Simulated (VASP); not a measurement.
# Hg2PtS4 (I-4) in VASP: single point with r2SCAN+rVV10

Aim: the single point of Hg2PtS4 with r2SCAN+rVV10.

Program: VASP 6.6.1. These are calculated values, not measurements. Logs are shortened: lines on timing, memory, paths and dates and some standing lists are left out, and cuts for length are marked.

## 1. The cell of the first run

It takes space group I-4 (No. 82, tetragonal). The conventional cell has a = 5.179 Å, b = 5.179 Å, c = 11.923 Å, α = 90.00°, β = 90.00°, γ = 90.00°. Hg (site symmetry -4) has 4 S at 2.61 Å within 3.4 Å. Hg (site symmetry -4) has 4 S at 2.54 Å within 3.4 Å. Within 3.0 Å of Pt (site symmetry -4) lie 4 S at 2.27 Å. Within 3.0 Å of S (site symmetry 1) lie 1 Pt at 2.27 Å and 2 Hg at 2.54 to 2.61 Å.

## 2. Single point, r2SCAN+rVV10

Input file POSCAR:

```
Hg2PtS4
1.0
   -2.5894544796      2.5894544796      5.9616095673
    2.5894544796     -2.5894544796      5.9616095673
    2.5894544796      2.5894544796     -5.9616095673
Hg Pt S
2 1 4
Direct
    0.5000000000      0.5000000000      0.0000000000
    0.2500000000      0.7500000000      0.5000000000
    0.0000000000      0.0000000000      0.0000000000
    0.0484450551      0.1252997773      0.4389544338
    0.6863453435      0.6094906214      0.5610455662
    0.3905093786      0.9515549449      1.0768547221
    0.8747002227      0.3136546565     -0.0768547221
```

Input file INCAR.step1:

```
PREC = Accurate
ENCUT = 520
ISMEAR = -1
SIGMA = 0.03
LREAL = F
LASPH = T
NELM = 100
NBANDS = 38
GGA = PE
ALGO = Normal
EDIFF = 1E-4
LWAVE = T
LCHARG = F
```

Input file INCAR.step2:

```
PREC = Accurate
ENCUT = 520
EDIFF = 1E-7
ISMEAR = -1
SIGMA = 0.03
LREAL = F
LASPH = T
NELM = 100
ALGO = Normal
ISIF = 2
LWAVE = F
LCHARG = T
METAGGA = R2SCAN
LMIXTAU = T
LUSE_VDW = T
IVDW_NL = 2
BPARAM = 11.95
CPARAM = 0.0093
LELF = T
LVHAR = T
NBANDS = 38
ISTART = 1
```

Input file KPOINTS:

```
Automatic mesh
0
Gamma
  6 6 6
```

Potentials or basis: VASP PAW PBE potentials, release 64 (Hg, Pt, S).

Run with:

```console
$ cat potpaw_PBE.64/Hg/POTCAR potpaw_PBE.64/Pt/POTCAR potpaw_PBE.64/S/POTCAR > POTCAR
$ cp INCAR.step1 INCAR
$ mpirun -np 1 vasp_std > vasp.out
$ cp INCAR.step2 INCAR
$ mpirun -np 1 vasp_std > vasp.out
```

OUTCAR:

```text
PREC = Accurate
   ENCUT = 520
   EDIFF = 1E-7
   ISMEAR = -1
   LREAL = F
   LASPH = T
   NELM = 100
   ISIF = 2
   METAGGA = R2SCAN
   IVDW_NL = 2
   BPARAM = 11.95
   ISTART = 1

 ion  position               nearest neighbor table
   1  0.500  0.500  0.000-   5 2.61   7 2.61   4 2.61   6 2.61   3 3.66   3 3.66   3 3.66   3 3.66

   2  0.250  0.750  0.500-   6 2.54   4 2.54   5 2.54   7 2.54
   3  0.000  0.000  0.000-   5 2.27   7 2.27   6 2.27   4 2.27   1 3.66   1 3.66   1 3.66   1 3.66

   4  0.048  0.125  0.439-   3 2.27   2 2.54   1 2.61
   5  0.686  0.609  0.561-   3 2.27   2 2.54   1 2.61
   6  0.391  0.952  0.077-   3 2.27   2 2.54   1 2.61
   7  0.875  0.314  0.923-   3 2.27   2 2.54   1 2.61

  LATTYP: Found a body centered tetragonal cell.
 ALAT       =     5.1789089592
 C/A-ratio  =     2.3022646717

  Lattice vectors:

 A1 = (  -2.5894544796,   2.5894544796,   5.9616095673)
 A2 = (   2.5894544796,  -2.5894544796,   5.9616095673)
 A3 = (   2.5894544796,   2.5894544796,  -5.9616095673)

Analysis of symmetry for initial positions (statically):
=====================================================================
 Subroutine PRICEL returns:
 Original cell was already a primitive cell.

 Routine SETGRP: Setting up the symmetry group for a
 body centered tetragonal supercell.

 Subroutine GETGRP returns: Found  4 space group operations
 (whereof  4 operations were pure point group operations)
 out of a pool of 16 trial point group operations.

The static configuration has the point symmetry S_4 .

Analysis of symmetry for dynamics (positions and initial velocities):
=====================================================================
 Subroutine PRICEL returns:
 Original cell was already a primitive cell.

 Routine SETGRP: Setting up the symmetry group for a
 body centered tetragonal supercell.

 Subroutine GETGRP returns: Found  4 space group operations
 (whereof  4 operations were pure point group operations)
 out of a pool of 16 trial point group operations.

The dynamic configuration has the point symmetry S_4 .

 Subroutine INISYM returns: Found  4 space group operations
 (whereof  4 operations are pure point group operations),
 and found     1 'primitive' translations

[... 103 lines left out ...]
   NELM   =    100;   NELMIN=  2; NELMDL=  0     # of ELM steps
   EDIFF  = 0.1E-06   stopping-criterion for ELM
   LREAL  =      F    real-space projection
   EDIFFG = 0.1E-05   stopping-criterion for IOM
   NSW    =      0    number of steps for IOM
   IBRION =     -1    ionic relax: 0-MD 1-quasi-New 2-CG
   NFREE  =      0    steps in history (QN), initial steepest desc. (CG)
   ISIF   =      2    stress and relaxation
   ISYM   =      2    0-nonsym 1-usesym 2-fastsym
   POTIM  = 0.5000    time-step for ionic-motion
   TEBEG  =    0.0;   TEEND  =   0.0 temperature during run
   PSTRESS=    0.0 pullay stress
   NELECT =      58.0000    total number of electrons
   NUPDOWN=      -1.0000    fix difference up-down
   EMIN   =  10.00;   EMAX   =-10.00  energy-range for DOS
   EFERMI =   0.00;   METHOD = LEGACY
   ISMEAR =    -1;   SIGMA  =   0.03  broadening in eV -4-tet -1-fermi 0-gaus
   EFERMI_NEDOS =   21; number of points for ismear=-14 and -15
   IALGO  =     38    algorithm
   IMIX   =      4    mixing-type and parameters
     AMIX     =   0.40;   BMIX     =  1.00
     AMIX_MAG =   1.60;   BMIX_MAG =  1.00
  volume/ion in A,a.u.               =      22.84       154.15
  Fermi-wavevector in a.u.,A,eV,Ry     =   1.167537  2.206326 18.546694  1.363144
  Thomas-Fermi vector in A             =   2.304036
   LORBIT       =      0    0 simple, 1 ext, 2 COOP (PROOUT), +10 PAW based schemes
   METAGGA = R2SCAN    functional components
   LHFCALC =     F    Hartree Fock is set to
   AEXX    =    0.0000 exact exchange contribution
   IVDW_NL    =     2    kernel type
   BPARAM     =11.9500
   IVDW    =     0    specifies the selected vdW correction
   LEPSILON=     F    determine dielectric tensor
   LRPA    =     F    only Hartree local field effects (RPA)
 non-spin polarized calculation
  energy-cutoff  :      520.00
  volume of cell :      159.90
 maximum number of plane-waves:      4378
 NGX is ok and might be reduce to    54

 number of electron      57.9999998 magnetization

 Free energy of the ion-electron system (eV)
  ---------------------------------------------------
  ext. energy  EPLUGINS =         0.00000000
  ---------------------------------------------------
  free energy    TOTEN  =      -180.49494513 eV

  energy without entropy =     -180.49083891  energy(sigma->0) =     -180.49289202

 E-fermi :   3.4911     XC(G=0): -10.4257

 val. band max:        3.4879274280   @ k =  -0.3333   0.3333   0.0000
 cond. band min:       3.5225566544   @ k =  -0.3333   0.3333   0.3333
 fundamental gap:      0.0346292264
 Fermi energy:         3.4910731423

 k-point     1 :       0.0000    0.0000    0.0000
  band No.  band energies     occupation
      1     -11.2519      2.00000
      2     -10.1975      2.00000
      3      -9.8283      2.00000
      4      -9.8283      2.00000
      5      -4.0883      2.00000
      6      -4.0081      2.00000
[... 973 lines left out ...]
     37       9.7193      0.00000
     38      10.2003      0.00000

 [... further k-points ...]

------------------------ aborting loop because EDIFF is reached ----------------------------------------

  FORCE on cell =-STRESS in cart. coord.  units (eV):
  Direction    XX          YY          ZZ          XY          YZ          ZX
  --------------------------------------------------------------------------------------
  -------------------------------------------------------------------------------------
  Total        0.3288200      0.3288200      0.3118544      0.0000010     -0.0000000      0.0000000
  in kB        3.2947977      3.2947977      3.1248008      0.0000101     -0.0000000      0.0000000
  external PRESSURE =       3.2381321 kB  Pullay stress =       0.0000000 kB

 VOLUME and BASIS-vectors are now :
 -----------------------------------------------------------------------------
  energy-cutoff  :      520.00
  volume of cell :      159.90
      direct lattice vectors                 reciprocal lattice vectors
    -2.589454480  2.589454480  5.961609567     0.000000000  0.193090863  0.083869967
     2.589454480 -2.589454480  5.961609567     0.193090863  0.000000000  0.083869967
     2.589454480  2.589454480 -5.961609567     0.193090863  0.193090863  0.000000000

 POSITION                                       TOTAL-FORCE (eV/Angst)
 -----------------------------------------------------------------------------------
      0.00000      0.00000      5.96161         0.000000     -0.000000     -0.000000
      2.58945      0.00000      2.98080         0.000000     -0.000000     -0.000000
      0.00000      0.00000      0.00000         0.000000     -0.000000     -0.000000
      1.33566      0.93764     -1.58108         0.013226     -0.036443     -0.000100
      1.25379      1.65181      4.38053        -0.013226      0.036443     -0.000100
      1.65181     -1.25379      7.54269         0.036443      0.013226      0.000100
      0.93764      3.84324      1.58108        -0.036443     -0.013226      0.000100
 -----------------------------------------------------------------------------------
    total drift:                               -0.000000     -0.000000     -0.000002

  FREE ENERGIE OF THE ION-ELECTRON SYSTEM (eV)
  ---------------------------------------------------
  free  energy   TOTEN  =      -180.4949451257 eV

  energy  without entropy=     -180.4908389119  energy(sigma->0) =     -180.49289202
```

It took 51 min on 1 thread of Intel Xeon Platinum 8488C (Sapphire Rapids), shared host; peak memory 1.1 GiB.

Results:

* Free energy: -180.4949 eV
* Pressure: 0.3 GPa
* Largest force: 0.039 eV/Å
* Band gap on the k mesh: zero (bands 29 and 30 overlap by 0.17 eV)

Forces in eV/Å, atoms in the order of the input:
```
Hg   0.000  0.000  0.000
Hg   0.000  0.000  0.000
Pt   0.000  0.000  0.000
S    0.013 -0.036  0.000
S   -0.013  0.036  0.000
S    0.036  0.013  0.000
S   -0.036 -0.013  0.000
```

Caveat: the PAW data sets were made with another functional, which shifts forces and pressure a little; spin-orbit coupling is left out, which moves the levels of the heavy elements.

The gap in the log of VASP goes by the Fermi energy; the results here count the filled bands.